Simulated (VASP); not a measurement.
# ScAlN2 (R-3m) in VASP: settings compared

ScAlN2 is run at these levels: PBE, r2SCAN; tasks: single point.

Program: VASP 6.6.1. These are calculated values, not measurements. Logs are shortened: lines on timing, memory, paths and dates and some standing lists are left out, and cuts for length are marked.

### 1 The cell of the first run

It takes space group R-3m (No. 166, trigonal). The conventional cell has a = 3.115 Å, b = 3.115 Å, c = 15.098 Å, α = 90.00°, β = 90.00°, γ = 120.00°. Within 3.0 Å of Sc (site symmetry -3m) lie 6 N at 2.25 Å. Within 2.8 Å of Al (site symmetry -3m) lie 6 N at 2.14 Å. Within 2.8 Å of N (site symmetry 3m) lie 3 Al at 2.14 Å and 3 Sc at 2.25 Å.

### 2 Single point, PBE (volume changed by +6%)

Input file INCAR:

```
PREC     = Accurate       # precision mode
ENCUT    = 520            # plane-wave cutoff, eV
EDIFF    = 1E-7           # SCF threshold, eV
ISMEAR   = 0              # smearing method
SIGMA    = 0.01           # smearing width, eV
LREAL    = F              # projectors in reciprocal space
LASPH    = T              # aspherical terms in the spheres
NELM     = 100            # most SCF steps
ALGO     = Normal         # electronic algorithm
ISIF     = 2              # what is computed and relaxed
LWAVE    = F              # write WAVECAR
LCHARG   = F              # write CHGCAR
GGA      = PE             # functional
NBANDS   = 20             # bands
```

Input file KPOINTS:

```
Automatic mesh
0
Gamma
  8 8 8
```

Input file POSCAR:

```
ScAlN2
1.0
    1.5576546433      0.8993123276      5.0326480686
   -1.5576546433      0.8993123276      5.0326480686
    0.0000000000     -1.7986246552      5.0326480686
Sc Al N
1 1 2
Direct
    1.0000000000      0.0000000000      0.0000000000
    0.5000000000      0.5000000000      0.5000000000
    0.2435541991      0.2435541991      0.2435541991
    0.7564458009      0.7564458009      0.7564458009
```

Potentials or basis: VASP PAW PBE potentials, release 64 (Sc_sv, Al, N).

Run with:

```sh
$ cat potpaw_PBE.64/Sc_sv/POTCAR potpaw_PBE.64/Al/POTCAR potpaw_PBE.64/N/POTCAR > POTCAR
$ mpirun -np 1 vasp_std > vasp.out
```

OUTCAR:

```text
PREC = Accurate
   ENCUT = 520
   EDIFF = 1E-7
   ISMEAR = 0
   LREAL = F
   LASPH = T
   NELM = 100
   ISIF = 2
   GGA = PE

 ion  position               nearest neighbor table
   1  0.000  0.000  0.000-   4 2.25   3 2.25   4 2.25   4 2.25   3 2.25   3 2.25   2 3.09   2 3.09
                             2 3.09   2 3.09   2 3.09   2 3.09
   2  0.500  0.500  0.500-   3 2.14   4 2.14   3 2.14   3 2.14   4 2.14   4 2.14   1 3.09   1 3.09
                             1 3.09   1 3.09   1 3.09   1 3.09
   3  0.244  0.244  0.244-   2 2.14   2 2.14   2 2.14   1 2.25   1 2.25   1 2.25
   4  0.756  0.756  0.756-   2 2.14   2 2.14   2 2.14   1 2.25   1 2.25   1 2.25

  LATTYP: Found a trigonal (rhomboedric) cell.
 ALAT       =     5.3443986783
 COS(alpha) =     0.8301073276

  Lattice vectors:

 A1 = (   1.5576546433,   0.8993123276,   5.0326480686)
 A2 = (  -1.5576546433,   0.8993123276,   5.0326480686)
 A3 = (   0.0000000000,  -1.7986246552,   5.0326480686)

Analysis of symmetry for initial positions (statically):
=====================================================================
 Subroutine PRICEL returns:
 Original cell was already a primitive cell.

 Routine SETGRP: Setting up the symmetry group for a
 trigonal (rhombohedral) supercell.

 Subroutine GETGRP returns: Found 12 space group operations
 (whereof 12 operations were pure point group operations)
 out of a pool of 12 trial point group operations.

The static configuration has the point symmetry D_3d.

Analysis of symmetry for dynamics (positions and initial velocities):
=====================================================================
 Subroutine PRICEL returns:
 Original cell was already a primitive cell.

 Routine SETGRP: Setting up the symmetry group for a
 trigonal (rhombohedral) supercell.

 Subroutine GETGRP returns: Found 12 space group operations
 (whereof 12 operations were pure point group operations)
 out of a pool of 12 trial point group operations.

The dynamic configuration has the point symmetry D_3d.

 Subroutine INISYM returns: Found 12 space group operations
 (whereof 12 operations are pure point group operations),
 and found     1 'primitive' translations

----------------------------------------------------------------------------------------

                                     Primitive cell

  volume of cell :      42.2989

[... 85 lines left out ...]
   ICHARG =      2    charge: 1-file 2-atom 10-const
   ISPIN  =      1    spin polarized calculation?
   LNONCOLLINEAR =      F non collinear calculations
   LSORBIT =      F    spin-orbit coupling
   LASPH  =      T    aspherical Exc in radial PAW
   ENCUT  =  520.0 eV  38.22 Ry    6.18 a.u.   9.94  9.94  9.94*2*pi/ulx,y,z
   NELM   =    100;   NELMIN=  2; NELMDL= -5     # of ELM steps
   EDIFF  = 0.1E-06   stopping-criterion for ELM
   LREAL  =      F    real-space projection
   EDIFFG = 0.1E-05   stopping-criterion for IOM
   NSW    =      0    number of steps for IOM
   IBRION =     -1    ionic relax: 0-MD 1-quasi-New 2-CG
   NFREE  =      0    steps in history (QN), initial steepest desc. (CG)
   ISIF   =      2    stress and relaxation
   ISYM   =      2    0-nonsym 1-usesym 2-fastsym
   POTIM  = 0.5000    time-step for ionic-motion
   TEBEG  =    0.0;   TEEND  =   0.0 temperature during run
   PSTRESS=    0.0 pullay stress
   NELECT =      24.0000    total number of electrons
   NUPDOWN=      -1.0000    fix difference up-down
   EMIN   =  10.00;   EMAX   =-10.00  energy-range for DOS
   EFERMI =   0.00;   METHOD = LEGACY
   ISMEAR =     0;   SIGMA  =   0.01  broadening in eV -4-tet -1-fermi 0-gaus
   EFERMI_NEDOS =   21; number of points for ismear=-14 and -15
   IALGO  =     38    algorithm
   IMIX   =      4    mixing-type and parameters
     AMIX     =   0.40;   BMIX     =  1.00
     AMIX_MAG =   1.60;   BMIX_MAG =  1.00
  volume/ion in A,a.u.               =      10.57        71.36
  Fermi-wavevector in a.u.,A,eV,Ry     =   1.355300  2.561145 24.991695  1.836838
  Thomas-Fermi vector in A             =   2.482399
   LORBIT       =      0    0 simple, 1 ext, 2 COOP (PROOUT), +10 PAW based schemes
   GGA     = PE    functional components
   LHFCALC =     F    Hartree Fock is set to
   AEXX    =    0.0000 exact exchange contribution
   IVDW    =     0    specifies the selected vdW correction
   LEPSILON=     F    determine dielectric tensor
   LRPA    =     F    only Hartree local field effects (RPA)
 non-spin polarized calculation
 Gauss-broadening in eV      SIGMA  =   0.01
  energy-cutoff  :      520.00
  volume of cell :       42.30
 maximum number of plane-waves:      1162
   NGX = 19   NGY = 19   NGZ = 19

 number of electron      24.0000000 magnetization

 Free energy of the ion-electron system (eV)
  ---------------------------------------------------
  ext. energy  EPLUGINS =         0.00000000
  ---------------------------------------------------
  free energy    TOTEN  =       -32.51132338 eV

  energy without entropy =      -32.51132338  energy(sigma->0) =      -32.51132338

 E-fermi :   7.1354     XC(G=0): -11.7408

 val. band max:        6.9385585833   @ k =   0.0000   0.0000   0.0000
 cond. band min:       7.8004092296   @ k =   0.5000   0.5000   0.0000
 fundamental gap:      0.8618506463
 Fermi energy:         7.1354252746

 k-point     1 :       0.0000    0.0000    0.0000
  band No.  band energies     occupation
      1     -41.6667      2.00000
      2     -20.4197      2.00000
      3     -20.0594      2.00000
      4     -20.0594      2.00000
      5      -8.4882      2.00000
      6      -5.9225      2.00000
[... 541 lines left out ...]
     19      15.1841      0.00000
     20      16.5451      0.00000

 [... further k-points ...]
[... 5 lines left out ...]
  --------------------------------------------------------------------------------------
  -------------------------------------------------------------------------------------
  Total       -2.8930107     -2.8930107     -2.8726914      0.0000000      0.0000000      0.0000000
  in kB     -109.5799477   -109.5799477   -108.8103025      0.0000000      0.0000000      0.0000000
  external PRESSURE =    -109.3233993 kB  Pullay stress =       0.0000000 kB

 VOLUME and BASIS-vectors are now :
 -----------------------------------------------------------------------------
  energy-cutoff  :      520.00
  volume of cell :       42.30
      direct lattice vectors                 reciprocal lattice vectors
     1.557654643  0.899312328  5.032648069     0.320995416  0.185326790  0.066234183
    -1.557654643  0.899312328  5.032648069    -0.320995416  0.185326790  0.066234183
     0.000000000 -1.798624655  5.032648069     0.000000000 -0.370653580  0.066234183

 POSITION                                       TOTAL-FORCE (eV/Angst)
 -----------------------------------------------------------------------------------
      0.00000      0.00000      0.00000         0.000000     -0.000000      0.000000
      0.00000      0.00000      7.54897        -0.000000     -0.000000      0.000000
      0.00000      0.00000      3.67717         0.000000     -0.000000      0.037013
      0.00000      0.00000     11.42078         0.000000      0.000000     -0.037013
 -----------------------------------------------------------------------------------
    total drift:                               -0.000000     -0.000000      0.000000

  FREE ENERGIE OF THE ION-ELECTRON SYSTEM (eV)
  ---------------------------------------------------
  free  energy   TOTEN  =       -32.5113233845 eV

  energy  without entropy=      -32.5113233845  energy(sigma->0) =      -32.51132338
```

OSZICAR:

```text
N       E                     dE             d eps       ncg     rms          rms(c)
DAV:   1     0.202081745073E+03    0.20208E+03   -0.11299E+04  2632   0.124E+03
DAV:   2    -0.178014614228E+02   -0.21988E+03   -0.21210E+03  2740   0.372E+02
DAV:   3    -0.382650449410E+02   -0.20464E+02   -0.19522E+02  3796   0.104E+02
DAV:   4    -0.388851553940E+02   -0.62011E+00   -0.61880E+00  3972   0.182E+01
DAV:   5    -0.388915620462E+02   -0.64067E-02   -0.64052E-02  3300   0.176E+00    0.159E+01
DAV:   6    -0.326418140542E+02    0.62497E+01   -0.26978E+01  4196   0.428E+01    0.626E+00
DAV:   7    -0.325746260821E+02    0.67188E-01   -0.13970E+00  3952   0.978E+00    0.439E+00
DAV:   8    -0.325203490381E+02    0.54277E-01   -0.28218E-01  4124   0.622E+00    0.887E-01
DAV:   9    -0.325129884583E+02    0.73606E-02   -0.16804E-02  3968   0.164E+00    0.506E-01
DAV:  10    -0.325114639714E+02    0.15245E-02   -0.12607E-02  4108   0.106E+00    0.160E-01
DAV:  11    -0.325113989431E+02    0.65028E-04   -0.22345E-03  3364   0.274E-01    0.620E-02
DAV:  12    -0.325113351091E+02    0.63834E-04   -0.66487E-04  4168   0.242E-01    0.281E-02
DAV:  13    -0.325113236701E+02    0.11439E-04   -0.55190E-05  4084   0.801E-02    0.530E-03
DAV:  14    -0.325113234836E+02    0.18650E-06   -0.37322E-06  4196   0.164E-02    0.362E-03
DAV:  15    -0.325113233836E+02    0.10000E-06   -0.60979E-07  3744   0.910E-03    0.685E-04
DAV:  16    -0.325113233845E+02   -0.88858E-09   -0.19989E-08  1816   0.149E-03
   1 F= -.32511323E+02 E0= -.32511323E+02  d E =-.530689-173
```

Run time: 2.3 min. Hardware: 1 thread of Intel Xeon 6975P-C, shared host; peak memory 0.26 GiB.

What came out:

```yaml
Free_energy: -32.5113 eV
Pressure: -10.9 GPa
Largest_force: 0.037 eV/Å
Band_gap_on_the_k_mesh: 0.86 eV, indirect (least direct gap 2.61 eV)
```

Forces on the atoms (eV/Å):
```
Sc   0.000  0.000  0.000
Al   0.000  0.000  0.000
N    0.000  0.000  0.037
N    0.000  0.000 -0.037
```

Stress tensor (GPa, compression positive):
```
-10.96   0.00   0.00
  0.00 -10.96   0.00
  0.00   0.00 -10.88
```

 A k mesh can miss the band edges.

### 3 Single point, r2SCAN (volume changed by -6%)

Input file POSCAR:

```
ScAlN2
1.0
    1.4874677490      0.8587899053      4.8150446273
   -1.4874677490      0.8587899053      4.8150446273
    0.0000000000     -1.7175798105      4.8150446273
Sc Al N
1 1 2
Direct
    1.0000000000      0.0000000000      0.0000000000
    0.5000000000      0.5000000000      0.5000000000
    0.2433103314      0.2433103314      0.2433103314
    0.7566896686      0.7566896686      0.7566896686
```

Input file INCAR.step1:

```
  ALGO = Normal
  EDIFF = 1E-4
  ENCUT = 520
  GGA = PE
  ISMEAR = 0
  LASPH = True
  LCHARG = False
  LREAL = False
  LWAVE = True
  NBANDS = 20
  NELM = 60
  PREC = Accurate
  SIGMA = 0.01
```

Input file INCAR.step2:

```
  ALGO = Normal
  EDIFF = 1E-7
  ENCUT = 520
  ISIF = 2
  ISMEAR = 0
  ISTART = 1
  LASPH = True
  LCHARG = True
  LELF = True
  LMIXTAU = True
  LREAL = False
  LVHAR = True
  LWAVE = False
  METAGGA = R2SCAN
  NBANDS = 20
  NELM = 60
  PREC = Accurate
  SIGMA = 0.01
```

Input file KPOINTS:

```
k-points
0
Gamma
  8 8 8
```

Potentials or basis: VASP PAW PBE potentials, release 64 (Sc_sv, Al, N).

Run with:

```sh
$ cat potpaw_PBE.64/Sc_sv/POTCAR potpaw_PBE.64/Al/POTCAR potpaw_PBE.64/N/POTCAR > POTCAR
$ cp INCAR.step1 INCAR
$ mpirun -np 1 vasp_std > vasp.out
$ cp INCAR.step2 INCAR
$ mpirun -np 1 vasp_std > vasp.out
```

OUTCAR:

```text
EDIFF = 1E-7
   ENCUT = 520
   ISIF = 2
   ISMEAR = 0
   ISTART = 1
   LASPH = True
   LREAL = False
   METAGGA = R2SCAN
   NELM = 60
   PREC = Accurate

 ion  position               nearest neighbor table
   1  0.000  0.000  0.000-   4 2.15   3 2.15   4 2.15   4 2.15   3 2.15   3 2.15   2 2.96   2 2.96
                             2 2.96   2 2.96   2 2.96   2 2.96
   2  0.500  0.500  0.500-   3 2.04   4 2.04   3 2.04   3 2.04   4 2.04   4 2.04   1 2.96   1 2.96
                             1 2.96   1 2.96   1 2.96   1 2.96
   3  0.243  0.243  0.243-   2 2.04   2 2.04   2 2.04   1 2.15   1 2.15   1 2.15
   4  0.757  0.757  0.757-   2 2.04   2 2.04   2 2.04   1 2.15   1 2.15   1 2.15

  LATTYP: Found a trigonal (rhomboedric) cell.
 ALAT       =     5.1122143117
 COS(alpha) =     0.8306804879

  Lattice vectors:

 A1 = (   1.4874677490,   0.8587899053,   4.8150446273)
 A2 = (  -1.4874677490,   0.8587899053,   4.8150446273)
 A3 = (   0.0000000000,  -1.7175798105,   4.8150446273)

Analysis of symmetry for initial positions (statically):
=====================================================================
 Subroutine PRICEL returns:
 Original cell was already a primitive cell.

 Routine SETGRP: Setting up the symmetry group for a
 trigonal (rhombohedral) supercell.

 Subroutine GETGRP returns: Found 12 space group operations
 (whereof 12 operations were pure point group operations)
 out of a pool of 12 trial point group operations.

The static configuration has the point symmetry D_3d.

Analysis of symmetry for dynamics (positions and initial velocities):
=====================================================================
 Subroutine PRICEL returns:
 Original cell was already a primitive cell.

 Routine SETGRP: Setting up the symmetry group for a
 trigonal (rhombohedral) supercell.

 Subroutine GETGRP returns: Found 12 space group operations
 (whereof 12 operations were pure point group operations)
 out of a pool of 12 trial point group operations.
[... 119 lines left out ...]
   EFERMI =   0.00;   METHOD = LEGACY
   ISMEAR =     0;   SIGMA  =   0.01  broadening in eV -4-tet -1-fermi 0-gaus
   EFERMI_NEDOS =   21; number of points for ismear=-14 and -15
   IALGO  =     38    algorithm
   IMIX   =      4    mixing-type and parameters
     AMIX     =   0.40;   BMIX     =  1.00
     AMIX_MAG =   1.60;   BMIX_MAG =  1.00
  volume/ion in A,a.u.               =       9.23        62.26
  Fermi-wavevector in a.u.,A,eV,Ry     =   1.418349  2.680292 27.371044  2.011715
  Thomas-Fermi vector in A             =   2.539484
   LORBIT       =      0    0 simple, 1 ext, 2 COOP (PROOUT), +10 PAW based schemes
   METAGGA = R2SCAN    functional components
   LHFCALC =     F    Hartree Fock is set to
   AEXX    =    0.0000 exact exchange contribution
   IVDW    =     0    specifies the selected vdW correction
   LEPSILON=     F    determine dielectric tensor
   LRPA    =     F    only Hartree local field effects (RPA)
 non-spin polarized calculation
 Gauss-broadening in eV      SIGMA  =   0.01
  energy-cutoff  :      520.00
  volume of cell :       36.91
 maximum number of plane-waves:      1019
 NGX is ok and might be reduce to    40
   NGX = 19   NGY = 19   NGZ = 19

 number of electron      24.0000002 magnetization

 Free energy of the ion-electron system (eV)
  ---------------------------------------------------
  ext. energy  EPLUGINS =         0.00000000
  ---------------------------------------------------
  free energy    TOTEN  =       -43.23993232 eV

  energy without entropy =      -43.23993232  energy(sigma->0) =      -43.23993232

 E-fermi :   8.3466     XC(G=0): -13.1203

 val. band max:        8.2125511778   @ k =   0.0000   0.0000   0.0000
 cond. band min:       9.2779617817   @ k =   0.5000   0.5000   0.0000
 fundamental gap:      1.0654106039
 Fermi energy:         8.3465774018

 k-point     1 :       0.0000    0.0000    0.0000
  band No.  band energies     occupation
      1     -41.8376      2.00000
      2     -19.8045      2.00000
      3     -19.1739      2.00000
      4     -19.1739      2.00000
      5      -8.9793      2.00000
      6      -5.7340      2.00000
[... 541 lines left out ...]
     19      18.6917      0.00000
     20      20.0742      0.00000

 [... further k-points ...]
[... 5 lines left out ...]
  --------------------------------------------------------------------------------------
  -------------------------------------------------------------------------------------
  Total        4.1095213      4.1095213      4.1969443      0.0000000      0.0000000     -0.0000000
  in kB      178.4085921    178.4085921    182.2039251      0.0000000      0.0000000     -0.0000000
  external PRESSURE =     179.6737031 kB  Pullay stress =       0.0000000 kB

 VOLUME and BASIS-vectors are now :
 -----------------------------------------------------------------------------
  energy-cutoff  :      520.00
  volume of cell :       36.91
      direct lattice vectors                 reciprocal lattice vectors
     1.487467749  0.858789905  4.815044627     0.336141742  0.194071525  0.069227465
    -1.487467749  0.858789905  4.815044627    -0.336141742  0.194071525  0.069227465
     0.000000000 -1.717579810  4.815044627     0.000000000 -0.388143050  0.069227465

 POSITION                                       TOTAL-FORCE (eV/Angst)
 -----------------------------------------------------------------------------------
      0.00000      0.00000      0.00000         0.000000     -0.000000     -0.000000
      0.00000      0.00000      7.22257         0.000000     -0.000000     -0.000000
      0.00000      0.00000      3.51465         0.000000     -0.000000     -0.277049
      0.00000      0.00000     10.93048         0.000000      0.000000      0.277049
 -----------------------------------------------------------------------------------
    total drift:                                0.000000      0.000000      0.000000

  FREE ENERGIE OF THE ION-ELECTRON SYSTEM (eV)
  ---------------------------------------------------
  free  energy   TOTEN  =       -43.2399323204 eV

  energy  without entropy=      -43.2399323204  energy(sigma->0) =      -43.23993232
```

OUTCAR.step1:

```text
EDIFF = 1E-4
   ENCUT = 520
   GGA = PE
   ISMEAR = 0
[... 784 lines left out ...]
      0.00000      0.00000      0.00000         0.000000      0.000000     -0.000000
      0.00000      0.00000      7.22257        -0.000000      0.000000      0.000000
      0.00000      0.00000      3.51465         0.000000     -0.000000     -0.160995
      0.00000      0.00000     10.93048         0.000000      0.000000      0.160995
 -----------------------------------------------------------------------------------
    total drift:                                0.000000      0.000000      0.000000

  FREE ENERGIE OF THE ION-ELECTRON SYSTEM (eV)
  ---------------------------------------------------
  free  energy   TOTEN  =       -32.3995514813 eV

  energy  without entropy=      -32.3995514813  energy(sigma->0) =      -32.39955148
```

OSZICAR.step1:

```text
N       E                     dE             d eps       ncg     rms          rms(c)
DAV:   1     0.207909290250E+03    0.20791E+03   -0.11329E+04  2624   0.127E+03
DAV:   2    -0.190564552483E+02   -0.22697E+03   -0.21916E+03  2744   0.380E+02
DAV:   3    -0.382437644778E+02   -0.19187E+02   -0.18604E+02  3792   0.107E+02
DAV:   4    -0.387858532388E+02   -0.54209E+00   -0.54101E+00  3900   0.178E+01
DAV:   5    -0.387912194307E+02   -0.53662E-02   -0.53649E-02  3420   0.159E+00    0.186E+01
DAV:   6    -0.324580946905E+02    0.63331E+01   -0.25583E+01  4212   0.461E+01    0.787E+00
DAV:   7    -0.324465542918E+02    0.11540E-01   -0.12992E+00  3856   0.974E+00    0.556E+00
DAV:   8    -0.324027330527E+02    0.43821E-01   -0.15652E-01  4140   0.460E+00    0.661E-01
DAV:   9    -0.323999540380E+02    0.27790E-02   -0.74251E-03  4064   0.106E+00    0.335E-01
DAV:  10    -0.323996018725E+02    0.35217E-03   -0.46469E-03  4124   0.643E-01    0.111E-01
DAV:  11    -0.323995514813E+02    0.50391E-04   -0.66346E-04  3084   0.160E-01
   1 F= -.32399551E+02 E0= -.32399551E+02  d E =-.940718-117
```

It took 6.4 min on 1 thread of Intel Xeon 6975P-C, shared host; peak memory 0.29 GiB.

What came out:

| Item | Value |
| --- | --- |
| Free energy | -43.2399 eV |
| Pressure | 18.0 GPa |
| Largest force | 0.277 eV/Å |
| Band gap on the k mesh | 1.07 eV, indirect (least direct gap 3.04 eV) |

Forces in eV/Å, atoms in the order of the input:
```
Sc   0.000  0.000  0.000
Al   0.000  0.000  0.000
N    0.000  0.000 -0.277
N    0.000  0.000  0.277
```

Caveat: the PAW data sets were made with another functional, which shifts forces and pressure a little. A k mesh can miss the band edges.
